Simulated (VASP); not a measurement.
# HC8 (a cell with a defect) in VASP: single point with PBE

Aim: the single point of HC8 (a cell with a defect) with PBE.

Program: VASP 6.6.1. These are calculated values, not measurements. Logs are shortened: lines on timing, memory, paths and dates and some standing lists are left out, and cuts for length are marked.

## Step 1: The cell of the first run

The cell holds a defect, 9 atoms: a = 5.044 Å, b = 5.044 Å, c = 2.522 Å, α = 60.00°, β = 60.00°, γ = 60.00°.

## Step 2: Single point, PBE

The input, INCAR:

```
ALGO     = Normal         # electronic algorithm
EDIFF    = 1E-6           # SCF threshold, eV
ENCUT    = 520            # plane-wave cutoff, eV
GGA      = PE             # functional
GGA_COMPAT= F            
ISIF     = 2              # what is computed and relaxed
ISMEAR   = -1             # smearing method
LASPH    = T              # aspherical terms in the spheres
LCHARG   = T              # write CHGCAR
LELF     = T              # ELF
LREAL    = F              # projectors in reciprocal space
LVHAR    = T            
LWAVE    = F              # write WAVECAR
NBANDS   = 26             # bands
NELM     = 120            # most SCF steps
PREC     = Accurate       # precision mode
SIGMA    = 0.1            # smearing width, eV
```

The input, KPOINTS:

```
k-points
0
Gamma
  5 5 5
```

The input, POSCAR:

```
HC8
1.0
    0.0000000000      3.5667400000      3.5667400000
    3.5667400000      0.0000000000      3.5667400000
    1.7833700000      1.7833700000      0.0000000000
C H
8 1
Direct
    0.0000000000      0.0000000000      0.0000000000
    0.1250000000      0.1250000000      0.2500000000
    0.0000000000      0.5000000000      0.0000000000
    0.1250000000      0.6250000000      0.2500000000
    0.5000000000      0.0000000000      0.0000000000
    0.6250000000      0.1250000000      0.2500000000
    0.5000000000      0.5000000000      0.0000000000
    0.6250000000      0.6250000000      0.2500000000
    0.0018232335      0.3369993327      0.6611774337
```

Potentials or basis: VASP PAW PBE potentials, release 64 (C, H).

The run is started by

```console
cat potpaw_PBE.64/C/POTCAR potpaw_PBE.64/H/POTCAR > POTCAR
mpirun -np 1 vasp_std > vasp.out
```

OUTCAR:

```text
EDIFF = 1E-6
   ENCUT = 520
   GGA = PE
   ISIF = 2
   ISMEAR = -1
   LASPH = T
   LREAL = F
   NELM = 120
   PREC = Accurate

 ion  position               nearest neighbor table
   1  0.000  0.000  0.000-   9 1.47   4 1.54   6 1.54   2 1.54   2 1.54
   2  0.125  0.125  0.250-   1 1.54   1 1.54   3 1.54   5 1.54
   3  0.000  0.500  0.000-   9 1.45   9 1.45   4 1.54   8 1.54   2 1.54   4 1.54
   4  0.125  0.625  0.250-   3 1.54   1 1.54   3 1.54   7 1.54
   5  0.500  0.000  0.000-   2 1.54   6 1.54   8 1.54   6 1.54
   6  0.625  0.125  0.250-   5 1.54   1 1.54   5 1.54   7 1.54
   7  0.500  0.500  0.000-   4 1.54   6 1.54   8 1.54   8 1.54
   8  0.625  0.625  0.250-   7 1.54   3 1.54   5 1.54   7 1.54
   9  0.002  0.337  0.661-   3 1.45   3 1.45   1 1.47

  LATTYP: Found a base centered orthorhombic cell.
 ALAT       =     5.0441320815
 B/A-ratio  =     1.4142135624
 C/A-ratio  =     0.5000000000

  Lattice vectors:

 A1 = (  -1.7833700000,   1.7833700000,  -3.5667400000)
 A2 = (  -1.7833700000,   1.7833700000,   3.5667400000)
 A3 = (   1.7833700000,   1.7833700000,   0.0000000000)

Analysis of symmetry for initial positions (statically):
=====================================================================
 Subroutine PRICEL returns:
 Original cell was already a primitive cell.

 Routine SETGRP: Setting up the symmetry group for a
 base centered orthorhombic supercell.

 Subroutine GETGRP returns: Found  2 space group operations
 (whereof  2 operations were pure point group operations)
 out of a pool of  8 trial point group operations.

The static configuration has the point symmetry C_1h.

Analysis of symmetry for dynamics (positions and initial velocities):
=====================================================================
 Subroutine PRICEL returns:
 Original cell was already a primitive cell.

 Routine SETGRP: Setting up the symmetry group for a
 base centered orthorhombic supercell.

 Subroutine GETGRP returns: Found  2 space group operations
 (whereof  2 operations were pure point group operations)
 out of a pool of  8 trial point group operations.

The dynamic configuration has the point symmetry C_1h.

 Subroutine INISYM returns: Found  2 space group operations
 (whereof  2 operations are pure point group operations),
 and found     1 'primitive' translations

----------------------------------------------------------------------------------------

                                     Primitive cell

  volume of cell :      45.3748

  direct lattice vectors                    reciprocal lattice vectors
     0.000000000  3.566740000  3.566740000    -0.140184034  0.140184034  0.140184034
     3.566740000  0.000000000  3.566740000     0.140184034 -0.140184034  0.140184034
     1.783370000  1.783370000  0.000000000     0.280368067  0.280368067 -0.280368067

  length of vectors
     5.044132081  5.044132081  2.522066041     0.242805869  0.242805869  0.485611737

  position of ions in fractional coordinates (direct lattice)
     0.000000000  0.000000000  0.000000000
     0.125000000  0.125000000  0.250000000
     0.000000000  0.500000000  0.000000000
     0.125000000  0.625000000  0.250000000
     0.500000000  0.000000000  0.000000000
     0.625000000  0.125000000  0.250000000
     0.500000000  0.500000000  0.000000000
     0.625000000  0.625000000  0.250000000
     0.001823233  0.336999333  0.661177434

  ion indices of the primitive-cell ions
   primitive index   ion index
                 1           1
                 2           2
                 3           3
                 4           4
                 5           5
                 6           6
                 7           7
                 8           8
                 9           9

----------------------------------------------------------------------------------------

 KPOINTS: k-points

Automatic generation of k-mesh.
 Grid dimensions read from file:
 generate k-points for:    5    5    5

 Generating k-lattice:

  Cartesian coordinates                     Fractional coordinates (reciprocal lattice)
    -0.028036807  0.028036807  0.028036807     0.200000000  0.000000000  0.000000000
     0.028036807 -0.028036807  0.028036807     0.000000000  0.200000000  0.000000000
     0.056073613  0.056073613 -0.056073613     0.000000000  0.000000000  0.200000000

  Length of vectors
     0.048561174  0.048561174  0.097122347

  Shift w.r.t. Gamma in fractional coordinates (k-lattice)
     0.000000000  0.000000000  0.000000000

 Subroutine IBZKPT returns following result:
 ===========================================

 Found     39 irreducible k-points:

 Following reciprocal coordinates:
            Coordinates               Weight
  0.000000  0.000000  0.000000      1.000000
  0.200000  0.000000  0.000000      2.000000
  0.000000 -0.200000  0.000000      2.000000
  0.400000  0.000000  0.000000      2.000000
  0.000000 -0.400000  0.000000      2.000000
  0.200000  0.200000  0.000000      2.000000
[... 16 lines left out ...]
 -0.400000  0.200000  0.200000      4.000000
 -0.200000  0.400000 -0.200000      4.000000
 [... further k-points ...]
   k-points           NKPTS =     39   k-points in BZ     NKDIM =     39   number of bands    NBANDS=     26
   number of dos      NEDOS =    301   number of ions     NIONS =      9
   total plane-waves  NPLWV =  32000
   dimension x,y,z NGX =    40 NGY =   40 NGZ =   20
   dimension x,y,z NGXF=    80 NGYF=   80 NGZF=   40
   ions per type =               8   1
   NGX,Y,Z   is equivalent  to a cutoff of  13.18, 13.18, 13.18 a.u.
   NGXF,Y,Z  is equivalent  to a cutoff of  26.37, 26.37, 26.37 a.u.
 SYSTEM =  unknown system
   PREC   = accura    normal or accurate (medium, high low for compatibility)
   ISTART =      0    job   : 0-new  1-cont  2-samecut
   ICHARG =      2    charge: 1-file 2-atom 10-const
   ISPIN  =      1    spin polarized calculation?
   LNONCOLLINEAR =      F non collinear calculations
   LSORBIT =      F    spin-orbit coupling
   LASPH  =      T    aspherical Exc in radial PAW
   ENCUT  =  520.0 eV  38.22 Ry    6.18 a.u.   9.38  9.38  4.69*2*pi/ulx,y,z
   NELM   =    120;   NELMIN=  2; NELMDL= -5     # of ELM steps
   EDIFF  = 0.1E-05   stopping-criterion for ELM
   LREAL  =      F    real-space projection
   EDIFFG = 0.1E-04   stopping-criterion for IOM
   NSW    =      0    number of steps for IOM
   IBRION =     -1    ionic relax: 0-MD 1-quasi-New 2-CG
   NFREE  =      0    steps in history (QN), initial steepest desc. (CG)
   ISIF   =      2    stress and relaxation
   ISYM   =      2    0-nonsym 1-usesym 2-fastsym
   POTIM  = 0.5000    time-step for ionic-motion
   TEBEG  =    0.0;   TEEND  =   0.0 temperature during run
   PSTRESS=    0.0 pullay stress
   NELECT =      33.0000    total number of electrons
   NUPDOWN=      -1.0000    fix difference up-down
   EMIN   =  10.00;   EMAX   =-10.00  energy-range for DOS
   EFERMI =   0.00;   METHOD = LEGACY
   ISMEAR =    -1;   SIGMA  =   0.10  broadening in eV -4-tet -1-fermi 0-gaus
   EFERMI_NEDOS =   21; number of points for ismear=-14 and -15
   IALGO  =     38    algorithm
   IMIX   =      4    mixing-type and parameters
     AMIX     =   0.40;   BMIX     =  1.00
     AMIX_MAG =   1.60;   BMIX_MAG =  1.00
  volume/ion in A,a.u.               =       5.04        34.02
  Fermi-wavevector in a.u.,A,eV,Ry     =   1.472227  2.782105 29.489968  2.167451
  Thomas-Fermi vector in A             =   2.587267
   LORBIT       =      0    0 simple, 1 ext, 2 COOP (PROOUT), +10 PAW based schemes
   GGA     = PE    functional components
   LHFCALC =     F    Hartree Fock is set to
   AEXX    =    0.0000 exact exchange contribution
   IVDW    =     0    specifies the selected vdW correction
   LEPSILON=     F    determine dielectric tensor
   LRPA    =     F    only Hartree local field effects (RPA)
 non-spin polarized calculation
  energy-cutoff  :      520.00
  volume of cell :       45.37
 maximum number of plane-waves:      1235
 NGX is ok and might be reduce to    40

 number of electron      32.9999997 magnetization

 Free energy of the ion-electron system (eV)
  ---------------------------------------------------
  ext. energy  EPLUGINS =         0.00000000
  ---------------------------------------------------
  free energy    TOTEN  =       -69.65944010 eV

  energy without entropy =      -69.62976806  energy(sigma->0) =      -69.64460408

 E-fermi :  13.8076     XC(G=0): -13.4753

 val. band max:       13.7943741686   @ k =  -0.4000   0.0000   0.2000
 cond. band min:      13.9130718986   @ k =   0.0000   0.0000   0.2000
 fundamental gap:      0.1186977300
 Fermi energy:        13.8076341104

 k-point     1 :       0.0000    0.0000    0.0000
  band No.  band energies     occupation
      1     -12.1248      2.00000
      2      -6.5106      2.00000
      3      -5.8895      2.00000
      4      -4.0922      2.00000
      5      -3.4959      2.00000
      6      -2.9199      2.00000
[... 18 lines left out ...]
     25      18.3410      0.00000
     26      18.5568      0.00000

 k-point     2 :       0.2000    0.0000    0.0000
  band No.  band energies     occupation
      1     -11.8710      2.00000
      2      -7.7739      2.00000
      3      -5.9608      2.00000
      4      -4.5762      2.00000
      5      -3.3409      2.00000
      6      -1.6718      2.00000
[... 18 lines left out ...]
     25      18.6335      0.00000
     26      19.2156      0.00000

 k-point     3 :       0.0000   -0.2000    0.0000
  band No.  band energies     occupation
      1     -11.8647      2.00000
      2      -7.7241      2.00000
      3      -6.2250      2.00000
      4      -4.4564      2.00000
      5      -3.0467      2.00000
      6      -1.9152      2.00000
[... 18 lines left out ...]
     25      18.5051      0.00000
     26      19.0366      0.00000

 k-point     4 :       0.4000    0.0000    0.0000
  band No.  band energies     occupation
      1     -11.1982      2.00000
      2      -9.3554      2.00000
      3      -5.9202      2.00000
      4      -5.4505      2.00000
      5      -2.1568      2.00000
      6      -0.5653      2.00000
[... 18 lines left out ...]
     25      18.9950      0.00000
     26      21.3863      0.00000
[... 496 lines left out ...]
      1     -11.3735      2.00000
      2      -5.8221      2.00000
      3      -5.2379      2.00000
      4      -3.4175      2.00000
      5      -2.8521      2.00000
      6      -2.6886      2.00000
[... 18 lines left out ...]
     25      19.0675      0.00000
     26      21.3742      0.00000

 k-point    23 :      -0.4000    0.2000    0.2000
  band No.  band energies     occupation
      1     -10.4497      2.00000
      2      -8.6324      2.00000
      3      -5.2657      2.00000
      4      -4.8171      2.00000
      5      -1.4935      2.00000
      6      -0.3401      2.00000
[... 18 lines left out ...]
     25      20.0665      0.00000
     26      21.0356      0.00000

 k-point    24 :      -0.2000    0.4000   -0.2000
  band No.  band energies     occupation
      1     -10.4088      2.00000
      2      -8.6665      2.00000
      3      -5.5173      2.00000
      4      -4.7426      2.00000
      5      -1.2033      2.00000
      6      -0.4098      2.00000
[... 18 lines left out ...]
     25      20.2232      0.00000
     26      21.0111      0.00000

 [... further k-points ...]

------------------------ aborting loop because EDIFF is reached ----------------------------------------

  FORCE on cell =-STRESS in cart. coord.  units (eV):
  Direction    XX          YY          ZZ          XY          YZ          ZX
  --------------------------------------------------------------------------------------
  -------------------------------------------------------------------------------------
  Total        9.4775876      9.4775876      7.2052044      5.0556298     -2.7316325      2.7316325
  in kB      334.6524674    334.6524674    254.4148947    178.5136738    -96.4536132     96.4536136
  external PRESSURE =     307.9066099 kB  Pullay stress =       0.0000000 kB

 VOLUME and BASIS-vectors are now :
 -----------------------------------------------------------------------------
  energy-cutoff  :      520.00
  volume of cell :       45.37
      direct lattice vectors                 reciprocal lattice vectors
     0.000000000  3.566740000  3.566740000    -0.140184034  0.140184034  0.140184034
     3.566740000  0.000000000  3.566740000     0.140184034 -0.140184034  0.140184034
     1.783370000  1.783370000  0.000000000     0.280368067  0.280368067 -0.280368067

 POSITION                                       TOTAL-FORCE (eV/Angst)
 -----------------------------------------------------------------------------------
      0.00000      0.00000      0.00000         0.057790     -0.057790     -0.288412
      0.89168      0.89168      0.89168        -1.234383      1.234383     -0.633023
      1.78337      0.00000      1.78337         0.463464     -0.463464      0.135471
      2.67505      0.89168      2.67505        -0.078160      0.078160      1.490268
      0.00000      1.78337      1.78337        -0.126248      0.126248      0.138437
      0.89168      2.67505      2.67505         0.126482     -0.126482     -0.316416
      1.78337      1.78337      3.56674        -0.105901      0.105901      0.191799
      2.67505      2.67505      4.45843         0.382038     -0.382038     -0.282792
      2.38111      1.18563      1.20849         0.514919     -0.514919     -0.435331
 -----------------------------------------------------------------------------------
    total drift:                                0.000006     -0.000006      0.000051

  FREE ENERGIE OF THE ION-ELECTRON SYSTEM (eV)
  ---------------------------------------------------
  free  energy   TOTEN  =       -69.6594400970 eV

  energy  without entropy=      -69.6297680551  energy(sigma->0) =      -69.64460408
```

It took 69 s on 1 thread of Intel Xeon (Emerald Rapids), shared host; peak memory 0.18 GiB.

What came out:

```
Free energy            : -69.6594 eV
Pressure               : 30.8 GPa
Largest force          : 1.857 eV/Å
Band gap on the k mesh : zero (an odd number of electrons rules out a gap without spin polarisation)
```

Forces in eV/Å, atoms in the order of the input:
```
C    0.058 -0.058 -0.288
C   -1.234  1.234 -0.633
C    0.463 -0.463  0.135
C   -0.078  0.078  1.490
C   -0.126  0.126  0.138
C    0.126 -0.126 -0.316
C   -0.106  0.106  0.192
C    0.382 -0.382 -0.283
H    0.515 -0.515 -0.435
```

Stress tensor (GPa, compression positive):
```
33.47 17.85  9.65
17.85 33.47 -9.65
 9.65 -9.65 25.44
```

Caveat: the k points lie up to 0.50 Å⁻¹ apart, too coarse for converged energies and pressures of a metal; an odd number of electrons without spin polarisation forces a metal; a magnetic or distorted state may lie lower.

The gap in the log of VASP goes by the Fermi energy; the results here count the filled bands.